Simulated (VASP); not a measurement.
# Ru4S in VASP: single point with PBE

Aim: the single point of Ru4S with PBE.

Everything below comes from runs of VASP 6.6.1. Logs are shortened: lines on timing, memory, paths and dates and some standing lists are left out, and cuts for length are marked.

## Step 1: The cell of the first run

The cell holds a slab with vacuum, 5 atoms: a = 2.720 Å, b = 2.720 Å, c = 21.866 Å, α = 90.00°, β = 90.00°, γ = 120.00°.

## Step 2: Single point, PBE

The input, INCAR:

```
PREC = Accurate
ENCUT = 400
EDIFF = 1E-6
ISMEAR = 0
SIGMA = 0.1
LREAL = F
LASPH = T
NELM = 120
ALGO = Normal
ISIF = 2
LWAVE = F
LCHARG = F
LDIPOL = T
IDIPOL = 3
DIPOL = 0.5 0.5 0.379
GGA = PE
NBANDS = 39
GGA_COMPAT = F
NELMDL = -8
```

The input, KPOINTS:

```
regular mesh
0
Gamma
  12 12 1
```

The input, POSCAR:

```
Ru4S
1.0
    2.7197977462      0.0000000000      0.0000000000
   -1.3598988731      2.3554139414      0.0000000000
    0.0000000000      0.0000000000     21.8663388879
Ru S
4 1
Direct
    0.6666666666      0.3333333333      0.1829295714
    0.3333333333      0.6666666667      0.2811778374
    0.6666666666      0.3333333333      0.3790816285
    0.3333333333      0.6666666667      0.4740774823
    0.5000000000      1.0000000000      0.5757278468
```

Potentials or basis: VASP PAW PBE potentials, release 64 (Ru_pv, S).

Started as:

```console
> cat potpaw_PBE.64/Ru_pv/POTCAR potpaw_PBE.64/S/POTCAR > POTCAR
> mpirun -np 1 vasp_std > vasp.out
```

OUTCAR:

```text
PREC = Accurate
   ENCUT = 400
   EDIFF = 1E-6
   ISMEAR = 0
   LREAL = F
   LASPH = T
   NELM = 120
   ISIF = 2
   GGA = PE
   NELMDL = -8

 ion  position               nearest neighbor table
   1  0.667  0.333  0.183-   2 2.66   2 2.66   2 2.66
   2  0.333  0.667  0.281-   3 2.65   3 2.65   3 2.65   1 2.66   1 2.66   1 2.66
   3  0.667  0.333  0.379-   4 2.60   4 2.60   4 2.60   2 2.65   2 2.65   2 2.65
   4  0.333  0.667  0.474-   5 2.36   3 2.60   3 2.60   3 2.60   5 3.04   5 3.04
   5  0.500  0.000  0.576-   4 2.36   4 3.04   4 3.04

  LATTYP: Found a hexagonal cell.
 ALAT       =     2.7197977462
 C/A-ratio  =     8.0396929950

  Lattice vectors:

 A1 = (   2.7197977462,   0.0000000000,   0.0000000000)
 A2 = (  -1.3598988731,   2.3554139414,   0.0000000000)
 A3 = (   0.0000000000,   0.0000000000,  21.8663388879)

Analysis of symmetry for initial positions (statically):
=====================================================================
 Subroutine PRICEL returns:
 Original cell was already a primitive cell.

 Routine SETGRP: Setting up the symmetry group for a
 hexagonal supercell.

 Subroutine GETGRP returns: Found  2 space group operations
 (whereof  2 operations were pure point group operations)
 out of a pool of 24 trial point group operations.

The static configuration has the point symmetry C_1h.

Analysis of symmetry for dynamics (positions and initial velocities):
=====================================================================
 Subroutine PRICEL returns:
 Original cell was already a primitive cell.

 Routine SETGRP: Setting up the symmetry group for a
 hexagonal supercell.

 Subroutine GETGRP returns: Found  2 space group operations
 (whereof  2 operations were pure point group operations)
 out of a pool of 24 trial point group operations.

The dynamic configuration has the point symmetry C_1h.

 Subroutine INISYM returns: Found  2 space group operations
 (whereof  2 operations are pure point group operations),
 and found     1 'primitive' translations

----------------------------------------------------------------------------------------

                                     Primitive cell

  volume of cell :     140.0812

  direct lattice vectors                    reciprocal lattice vectors
     2.719797746  0.000000000  0.000000000     0.367674398  0.212276913  0.000000000
    -1.359898873  2.355413941  0.000000000     0.000000000  0.424553826  0.000000000
     0.000000000  0.000000000 21.866338888     0.000000000  0.000000000  0.045732393

[... 99 lines left out ...]
   PSTRESS=    0.0 pullay stress
   NELECT =      62.0000    total number of electrons
   NUPDOWN=      -1.0000    fix difference up-down
   EMIN   =  10.00;   EMAX   =-10.00  energy-range for DOS
   EFERMI =   0.00;   METHOD = LEGACY
   ISMEAR =     0;   SIGMA  =   0.10  broadening in eV -4-tet -1-fermi 0-gaus
   EFERMI_NEDOS =   21; number of points for ismear=-14 and -15
   IALGO  =     38    algorithm
   IMIX   =      4    mixing-type and parameters
     AMIX     =   0.40;   BMIX     =  1.00
     AMIX_MAG =   1.60;   BMIX_MAG =  1.00
  volume/ion in A,a.u.               =      28.02       189.06
  Fermi-wavevector in a.u.,A,eV,Ry     =   1.247610  2.357641 21.177877  1.556530
  Thomas-Fermi vector in A             =   2.381734
   LORBIT       =      0    0 simple, 1 ext, 2 COOP (PROOUT), +10 PAW based schemes
   GGA     = PE    functional components
   LHFCALC =     F    Hartree Fock is set to
   AEXX    =    0.0000 exact exchange contribution
   IVDW    =     0    specifies the selected vdW correction
   LEPSILON=     F    determine dielectric tensor
   LRPA    =     F    only Hartree local field effects (RPA)
 non-spin polarized calculation
 Gauss-broadening in eV      SIGMA  =   0.10
  energy-cutoff  :      400.00
  volume of cell :      140.08
 maximum number of plane-waves:      2597
 NGX is ok and might be reduce to    18

 dipolmoment           0.000000      0.000000      0.156340 electrons x Angstroem

 number of electron      61.9999973 magnetization

 dipolmoment           0.000000      0.000000     -0.003957 electrons x Angstroem

 Free energy of the ion-electron system (eV)
  ---------------------------------------------------
  ext. energy  EPLUGINS =         0.00000000
  ---------------------------------------------------
  free energy    TOTEN  =       -39.08399922 eV

  energy without entropy =      -39.06129601  energy(sigma->0) =      -39.07264761

 E-fermi :   3.3902     XC(G=0):  -7.4885

 val. band max:        3.3805973036   @ k =  -0.3333   0.1667   0.0000
 cond. band min:       3.3942001380   @ k =   0.0000   0.0833   0.0000
 fundamental gap:      0.0136028344
 Fermi energy:         3.3901762246

 k-point     1 :       0.0000    0.0000    0.0000
  band No.  band energies     occupation
      1     -40.1988      2.00000
      2     -39.8037      2.00000
      3     -39.4156      2.00000
      4     -39.4003      2.00000
      5     -39.3469      2.00000
      6     -39.3253      2.00000
[... 997 lines left out ...]
     38       5.8107      0.00000
     39       7.4367      0.00000

 [... further k-points ...]

------------------------ aborting loop because EDIFF is reached ----------------------------------------

 vacuum level on the upper side and lower side of the slab       (xc-potential included)        -0.216        -0.099

  FORCE on cell =-STRESS in cart. coord.  units (eV):
  Direction    XX          YY          ZZ          XY          YZ          ZX
  --------------------------------------------------------------------------------------
  -------------------------------------------------------------------------------------
  Total       -0.9285365     -2.0822994     -0.8059129      0.0000000     -0.3772983      0.0000000
  in kB      -10.6201256    -23.8162745     -9.2176189      0.0000000     -4.3153451      0.0000000
  external PRESSURE =     -14.5513397 kB  Pullay stress =       0.0000000 kB

 VOLUME and BASIS-vectors are now :
 -----------------------------------------------------------------------------
  energy-cutoff  :      400.00
  volume of cell :      140.08
      direct lattice vectors                 reciprocal lattice vectors
     2.719797746  0.000000000  0.000000000     0.367674398  0.212276913  0.000000000
    -1.359898873  2.355413941  0.000000000     0.000000000  0.424553826  0.000000000
     0.000000000  0.000000000 21.866338888     0.000000000  0.000000000  0.045732393

 POSITION                                       TOTAL-FORCE (eV/Angst)
 -----------------------------------------------------------------------------------
      1.35990      0.78514      4.00000        -0.000000     -0.004024      0.546439
     -0.00000      1.57028      6.14833         0.000000      0.055940     -0.538763
      1.35990      0.78514      8.28913        -0.000000     -0.315000     -0.389753
     -0.00000      1.57028     10.36634        -0.000000      0.631750      0.394141
      1.35990      0.00000     12.58906        -0.000000     -0.368666     -0.012063
 -----------------------------------------------------------------------------------
    total drift:                                0.000000      0.000017      0.000696

  FREE ENERGIE OF THE ION-ELECTRON SYSTEM (eV)
  ---------------------------------------------------
  free  energy   TOTEN  =       -39.0839992201 eV

  energy  without entropy=      -39.0612960092  energy(sigma->0) =      -39.07264761

 vacuum level on the upper side and lower side of the slab         8.229         8.310
```

Wall time 5.2 min (1 thread of Intel Xeon 8481C, shared host); peak memory 0.28 GiB.

What came out:

* Free energy: -39.0840 eV
* Largest force: 0.745 eV/Å
* Band gap on the k mesh: zero (bands 31 and 32 overlap by 2.09 eV)

Forces on the atoms (eV/Å):
```
Ru   0.000 -0.004  0.546
Ru   0.000  0.056 -0.539
Ru   0.000 -0.315 -0.390
Ru   0.000  0.632  0.394
S    0.000 -0.369 -0.012
```

Levels at points of the mesh, in eV from the Fermi level:
```tsv
k point	band 29	band 30	band 31	band 32	band 33	band 34
(0.00, 0.00, 0.00)	-1.08	-0.91	-0.88	0.03	0.07	0.79
(0.50, 0.00, 0.00)	0.45	0.68	1.26	1.38	1.57	1.62
(0.00, 0.50, 0.00)	0.54	0.80	1.38	1.40	1.53	1.64
```
